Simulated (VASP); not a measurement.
# TaS2 in VASP: single point with PBE+D4

Aim: the single point of TaS2 with PBE+D4.

Program: VASP 6.6.1. These are calculated values, not measurements. Logs are shortened: lines on timing, memory, paths and dates and some standing lists are left out, and cuts for length are marked.

### 1 The cell of the first run

The cell holds a slab with vacuum, 3 atoms: a = 3.306 Å, b = 3.306 Å, c = 25.920 Å, α = 90.00°, β = 90.00°, γ = 120.00°.

### 2 Single point, PBE+D4

INCAR

```
SYSTEM = TaS2
PREC = Accurate
ENCUT = 400
EDIFF = 1E-6
ISMEAR = 0
SIGMA = 0.04
LREAL = .False.
LASPH = .True.
NELM = 120
ALGO = Normal
ISIF = 2
LWAVE = .False.
LCHARG = .False.
LDIPOL = .True.
IDIPOL = 3
DIPOL = 0.5 0.5 0.357
GGA = PE
IVDW = 13
NBANDS = 18
GGA_COMPAT = .False.
NELMDL = -8
```

KPOINTS

```
Automatic mesh
0
Gamma
  12 12 1
  0 0 0
```

POSCAR

```
TaS2
1.0
    3.3063608228      0.0000000000      0.0000000000
   -1.6531804114      2.8633924666      0.0000000000
    0.0000000000      0.0000000000     25.9200000000
S Ta
2 1
Direct
    0.6666666667      0.3333333333      0.2960739197
    0.6666666667      0.3333333333      0.4170823701
    0.3333333333      0.6666666667      0.3565762189
```

Potentials or basis: VASP PAW PBE potentials, release 64 (S, Ta_pv).

The run is started by

```bash
cat potpaw_PBE.64/S/POTCAR potpaw_PBE.64/Ta_pv/POTCAR > POTCAR
mpirun -np 1 vasp_std > vasp.out
```

OUTCAR:

```text
SYSTEM = TaS2
   PREC = Accurate
   ENCUT = 400
   EDIFF = 1E-6
   ISMEAR = 0
   LREAL = .False.
   LASPH = .True.
   NELM = 120
   ISIF = 2
   GGA = PE
   IVDW = 13
   NELMDL = -8

 ion  position               nearest neighbor table
   1  0.667  0.333  0.296-   3 2.47   3 2.47   3 2.47
   2  0.667  0.333  0.417-   3 2.47   3 2.47   3 2.47
   3  0.333  0.667  0.357-   1 2.47   1 2.47   1 2.47   2 2.47   2 2.47   2 2.47

  LATTYP: Found a hexagonal cell.
 ALAT       =     3.3063608228
 C/A-ratio  =     7.8394347711

  Lattice vectors:

 A1 = (   3.3063608228,   0.0000000000,   0.0000000000)
 A2 = (  -1.6531804114,   2.8633924666,   0.0000000000)
 A3 = (   0.0000000000,   0.0000000000,  25.9200000000)

Analysis of symmetry for initial positions (statically):
=====================================================================
 Subroutine PRICEL returns:
 Original cell was already a primitive cell.

 Routine SETGRP: Setting up the symmetry group for a
 hexagonal supercell.

 Subroutine GETGRP returns: Found 12 space group operations
 (whereof  6 operations were pure point group operations)
 out of a pool of 24 trial point group operations.

The static configuration has the point symmetry C_3v.
 The point group associated with its full space group is D_3h.

Analysis of symmetry for dynamics (positions and initial velocities):
=====================================================================
 Subroutine PRICEL returns:
 Original cell was already a primitive cell.

 Routine SETGRP: Setting up the symmetry group for a
 hexagonal supercell.

 Subroutine GETGRP returns: Found 12 space group operations
 (whereof  6 operations were pure point group operations)
 out of a pool of 24 trial point group operations.

The dynamic configuration has the point symmetry C_3v.
 The point group associated with its full space group is D_3h.

 Subroutine INISYM returns: Found 12 space group operations
 (whereof  6 operations are pure point group operations),
 and found     1 'primitive' translations

----------------------------------------------------------------------------------------

                                     Primitive cell

  volume of cell :     245.3952

  direct lattice vectors                    reciprocal lattice vectors
     3.306360823  0.000000000  0.000000000     0.302447329  0.174618047  0.000000000
    -1.653180411  2.863392467  0.000000000     0.000000000  0.349236094  0.000000000
     0.000000000  0.000000000 25.920000000     0.000000000  0.000000000  0.038580247

  length of vectors
     3.306360823  3.306360823 25.920000000     0.349236094  0.349236094  0.038580247

  position of ions in fractional coordinates (direct lattice)
     0.666666667  0.333333333  0.296073920
     0.666666667  0.333333333  0.417082370
     0.333333333  0.666666667  0.356576219

  ion indices of the primitive-cell ions
   primitive index   ion index
                 1           1
                 2           2
                 3           3

----------------------------------------------------------------------------------------

 KPOINTS: Automatic mesh

Automatic generation of k-mesh.
 Grid dimensions read from file:
 generate k-points for:   12   12    1

 Generating k-lattice:

  Cartesian coordinates                     Fractional coordinates (reciprocal lattice)
     0.025203944  0.014551504  0.000000000     0.083333333 -0.000000000  0.000000000
     0.000000000  0.029103008  0.000000000     0.000000000  0.083333333  0.000000000
     0.000000000  0.000000000  0.038580247     0.000000000  0.000000000  1.000000000

  Length of vectors
     0.029103008  0.029103008  0.038580247

  Shift w.r.t. Gamma in fractional coordinates (k-lattice)
     0.000000000  0.000000000  0.000000000

 Subroutine IBZKPT returns following result:
 ===========================================

 Found     19 irreducible k-points:

 Following reciprocal coordinates:
            Coordinates               Weight
  0.000000  0.000000  0.000000      1.000000
  0.083333 -0.000000  0.000000      6.000000
  0.166667 -0.000000  0.000000      6.000000
  0.250000 -0.000000  0.000000      6.000000
  0.333333 -0.000000  0.000000      6.000000
  0.416667 -0.000000  0.000000      6.000000
[... 11 lines left out ...]
  0.333333  0.250000  0.000000     12.000000
  0.333333  0.333333  0.000000      2.000000
   k-points           NKPTS =     19   k-points in BZ     NKDIM =     19   number of bands    NBANDS=     18
   number of dos      NEDOS =    301   number of ions     NIONS =      3
   total plane-waves  NPLWV = 103680
   dimension x,y,z NGX =    24 NGY =   24 NGZ =  180
   dimension x,y,z NGXF=    48 NGYF=   48 NGZF=  360
   ions per type =               2   1
   NGX,Y,Z   is equivalent  to a cutoff of  12.07, 12.07, 11.54 a.u.
   NGXF,Y,Z  is equivalent  to a cutoff of  24.13, 24.13, 23.09 a.u.
 SYSTEM =  TaS2
   PREC   = accura    normal or accurate (medium, high low for compatibility)
   ISTART =      0    job   : 0-new  1-cont  2-samecut
   ICHARG =      2    charge: 1-file 2-atom 10-const
   ISPIN  =      1    spin polarized calculation?
   LNONCOLLINEAR =      F non collinear calculations
   LSORBIT =      F    spin-orbit coupling
   LASPH  =      T    aspherical Exc in radial PAW
   ENCUT  =  400.0 eV  29.40 Ry    5.42 a.u.   5.39  5.39 42.27*2*pi/ulx,y,z
   NELM   =    120;   NELMIN=  2; NELMDL= -8     # of ELM steps
   EDIFF  = 0.1E-05   stopping-criterion for ELM
   LREAL  =      F    real-space projection
   EDIFFG = 0.1E-04   stopping-criterion for IOM
   NSW    =      0    number of steps for IOM
   IBRION =     -1    ionic relax: 0-MD 1-quasi-New 2-CG
   NFREE  =      0    steps in history (QN), initial steepest desc. (CG)
   ISIF   =      2    stress and relaxation
   ISYM   =      2    0-nonsym 1-usesym 2-fastsym
   POTIM  = 0.5000    time-step for ionic-motion
   TEBEG  =    0.0;   TEEND  =   0.0 temperature during run
   PSTRESS=    0.0 pullay stress
   NELECT =      23.0000    total number of electrons
   NUPDOWN=      -1.0000    fix difference up-down
   EMIN   =  10.00;   EMAX   =-10.00  energy-range for DOS
   EFERMI =   0.00;   METHOD = LEGACY
   ISMEAR =     0;   SIGMA  =   0.04  broadening in eV -4-tet -1-fermi 0-gaus
   EFERMI_NEDOS =   21; number of points for ismear=-14 and -15
   IALGO  =     38    algorithm
   IMIX   =      4    mixing-type and parameters
     AMIX     =   0.40;   BMIX     =  1.00
     AMIX_MAG =   1.60;   BMIX_MAG =  1.00
  volume/ion in A,a.u.               =      81.80       552.00
  Fermi-wavevector in a.u.,A,eV,Ry     =   0.743639  1.405274  7.524005  0.552999
  Thomas-Fermi vector in A             =   1.838802
   LORBIT       =      0    0 simple, 1 ext, 2 COOP (PROOUT), +10 PAW based schemes
   GGA     = PE    functional components
   LHFCALC =     F    Hartree Fock is set to
   AEXX    =    0.0000 exact exchange contribution
   IVDW    =    13    specifies the selected vdW correction
   LEPSILON=     F    determine dielectric tensor
   LRPA    =     F    only Hartree local field effects (RPA)
 non-spin polarized calculation
 Gauss-broadening in eV      SIGMA  =   0.04
  energy-cutoff  :      400.00
  volume of cell :      245.40
 maximum number of plane-waves:      4549
 NGX is ok and might be reduce to    24
   NGX = 11   NGY = 11   NGZ = 85

 number of electron      22.9999994 magnetization

 dipolmoment           0.000000      0.000000     -0.000680 electrons x Angstroem

 Free energy of the ion-electron system (eV)
  ---------------------------------------------------
  ext. energy  EPLUGINS =         0.00000000
  ---------------------------------------------------
  free energy    TOTEN  =       -23.20648599 eV

  energy without entropy =      -23.20514940  energy(sigma->0) =      -23.20581769

 E-fermi :  -3.3910     XC(G=0):  -2.8682

 val. band max:       -3.4457356539   @ k =   0.1667   0.1667   0.0000
 cond. band min:      -3.3896489002   @ k =   0.2500  -0.0000   0.0000
 fundamental gap:      0.0560867537
 Fermi energy:        -3.3909563139

 k-point     1 :       0.0000    0.0000    0.0000
  band No.  band energies     occupation
      1     -37.8849      2.00000
      2     -37.7616      2.00000
      3     -37.7616      2.00000
      4     -17.4617      2.00000
      5     -15.8984      2.00000
      6      -9.0353      2.00000
[... 10 lines left out ...]
     17       1.3650      0.00000
     18       2.2014      0.00000

 k-point     2 :       0.0833   -0.0000    0.0000
  band No.  band energies     occupation
      1     -37.8807      2.00000
      2     -37.7838      2.00000
      3     -37.7667      2.00000
      4     -17.3610      2.00000
      5     -15.8676      2.00000
      6      -8.9125      2.00000
[... 10 lines left out ...]
     17       1.7997      0.00000
     18       2.3325      0.00000

 k-point     3 :       0.1667   -0.0000    0.0000
  band No.  band energies     occupation
      1     -37.8693      2.00000
      2     -37.8441      2.00000
      3     -37.7805      2.00000
      4     -17.0759      2.00000
      5     -15.7806      2.00000
      6      -8.5787      2.00000
[... 10 lines left out ...]
     17       2.5078      0.00000
     18       2.7052      0.00000

 k-point     4 :       0.2500   -0.0000    0.0000
  band No.  band energies     occupation
      1     -37.9253      2.00000
      2     -37.8537      2.00000
      3     -37.7994      2.00000
      4     -16.6586      2.00000
      5     -15.6540      2.00000
      6      -8.2273      2.00000
[... 10 lines left out ...]
     17       3.0742      0.00000
     18       3.2809      0.00000

 k-point     5 :       0.3333   -0.0000    0.0000
  band No.  band energies     occupation
      1     -38.0053      2.00000
      2     -37.8380      2.00000
      3     -37.8182      2.00000
      4     -16.1977      2.00000
      5     -15.5169      2.00000
      6      -8.5238      2.00000
[... 10 lines left out ...]
     17       3.3602      0.00000
     18       3.9599      0.00000

 k-point     6 :       0.4167   -0.0000    0.0000
  band No.  band energies     occupation
      1     -38.0630      2.00000
      2     -37.8319      2.00000
      3     -37.8265      2.00000
      4     -15.8212      2.00000
      5     -15.4085      2.00000
      6      -8.9863      2.00000
[... 10 lines left out ...]
     17       2.6061      0.00000
     18       4.3462      0.00000

 k-point     7 :       0.5000   -0.0000    0.0000
  band No.  band energies     occupation
      1     -38.0839      2.00000
      2     -37.8369      2.00000
      3     -37.8222      2.00000
      4     -15.6722      2.00000
      5     -15.3669      2.00000
      6      -9.1679      2.00000
[... 10 lines left out ...]
     17       2.0451      0.00000
     18       4.5767      0.00000

 k-point     8 :       0.0833    0.0833    0.0000
  band No.  band energies     occupation
      1     -37.8729      2.00000
      2     -37.8240      2.00000
      3     -37.7773      2.00000
      4     -17.1679      2.00000
      5     -15.8086      2.00000
      6      -8.6813      2.00000
[... 10 lines left out ...]
     17       2.3520      0.00000
     18       2.5844      0.00000
[... 124 lines left out ...]
     17       3.9423      0.00000
     18       4.3527      0.00000

 k-point    15 :       0.3333    0.1667    0.0000
  band No.  band energies     occupation
      1     -38.0439      2.00000
      2     -37.8786      2.00000
      3     -37.8223      2.00000
      4     -15.6868      2.00000
      5     -15.3527      2.00000
      6      -8.6718      2.00000
[... 10 lines left out ...]
     17       3.2027      0.00000
     18       4.8554      0.00000

 k-point    16 :       0.4167    0.1667    0.0000
  band No.  band energies     occupation
      1     -38.0578      2.00000
      2     -37.8873      2.00000
      3     -37.8186      2.00000
      4     -15.5565      2.00000
      5     -15.3128      2.00000
      6      -8.7844      2.00000
[... 10 lines left out ...]
     17       2.7005      0.00000
     18       5.2921      0.00000

 k-point    17 :       0.2500    0.2500    0.0000
  band No.  band energies     occupation
      1     -38.0249      2.00000
      2     -37.8981      2.00000
      3     -37.8223      2.00000
      4     -15.6916      2.00000
      5     -15.3479      2.00000
      6      -8.4345      2.00000
[... 10 lines left out ...]
     17       3.7764      0.00000
     18       4.7317      0.00000

 k-point    18 :       0.3333    0.2500    0.0000
  band No.  band energies     occupation
      1     -38.0289      2.00000
      2     -37.9302      2.00000
      3     -37.8165      2.00000
      4     -15.4896      2.00000
      5     -15.2800      2.00000
      6      -8.3923      2.00000
[... 10 lines left out ...]
     17       3.3594      0.00000
     18       4.5675      0.00000

 k-point    19 :       0.3333    0.3333    0.0000
  band No.  band energies     occupation
      1     -38.0049      2.00000
      2     -37.9677      2.00000
      3     -37.8144      2.00000
      4     -15.4163      2.00000
      5     -15.2514      2.00000
      6      -8.3908      2.00000
[... 10 lines left out ...]
     17       3.6829      0.00000
     18       3.9296      0.00000

------------------------ aborting loop because EDIFF is reached ----------------------------------------

 vacuum level on the upper side and lower side of the slab       (xc-potential included)        -0.015        -0.002

  DFT-D4 for vdW energy calculation

  Edisp (eV):   -0.72752

  FORCE on cell =-STRESS in cart. coord.  units (eV):
  Direction    XX          YY          ZZ          XY          YZ          ZX
  --------------------------------------------------------------------------------------
  -------------------------------------------------------------------------------------
  Total       0.30732     0.30732     0.02708     0.00000     0.00000     0.00000
  in kB       2.00651     2.00651     0.17678     0.00000     0.00000     0.00000
  external pressure =        1.40 kB  Pullay stress =        0.00 kB

 VOLUME and BASIS-vectors are now :
 -----------------------------------------------------------------------------
  energy-cutoff  :      400.00
  volume of cell :      245.40
      direct lattice vectors                 reciprocal lattice vectors
     3.306360823  0.000000000  0.000000000     0.302447329  0.174618047  0.000000000
    -1.653180411  2.863392467  0.000000000     0.000000000  0.349236094  0.000000000
     0.000000000  0.000000000 25.920000000     0.000000000  0.000000000  0.038580247

 POSITION                                       TOTAL-FORCE (eV/Angst)
 -----------------------------------------------------------------------------------
      1.65318      0.95446      7.67424        -0.000000      0.000000     -0.013697
      1.65318      0.95446     10.81078        -0.000000      0.000000      0.013697
     -0.00000      1.90893      9.24246         0.000000     -0.000000     -0.000000
 -----------------------------------------------------------------------------------
    total drift:                               -0.000000      0.000000     -0.094980

  FREE ENERGIE OF THE ION-ELECTRON SYSTEM (eV)
  ---------------------------------------------------
  free  energy   TOTEN  =       -23.9340046486 eV

  energy  without entropy=      -23.9326680648  energy(sigma->0) =      -23.93333636

 vacuum level on the upper side and lower side of the slab         2.482         2.496
```

Run time: 2 min. Hardware: 1 thread of Intel Xeon 8481C, shared host; peak memory 0.32 GiB.

Results:

```
Free energy                : -23.9340 eV
Largest force              : 0.014 eV/Å
Band gap on the k mesh     : zero (an odd number of electrons rules out a gap without spin polarisation)
Dispersion energy per atom : -0.243 eV
```

Forces in eV/Å, atoms in the order of the input:
```
S    0.000  0.000 -0.014
S    0.000  0.000  0.014
Ta   0.000  0.000  0.000
```

Caveat: spin-orbit coupling is left out, which moves the levels of the heavy elements; an odd number of electrons without spin polarisation forces a metal; a magnetic or distorted state may lie lower.

The gap in the log of VASP goes by the Fermi energy; the results here count the filled bands.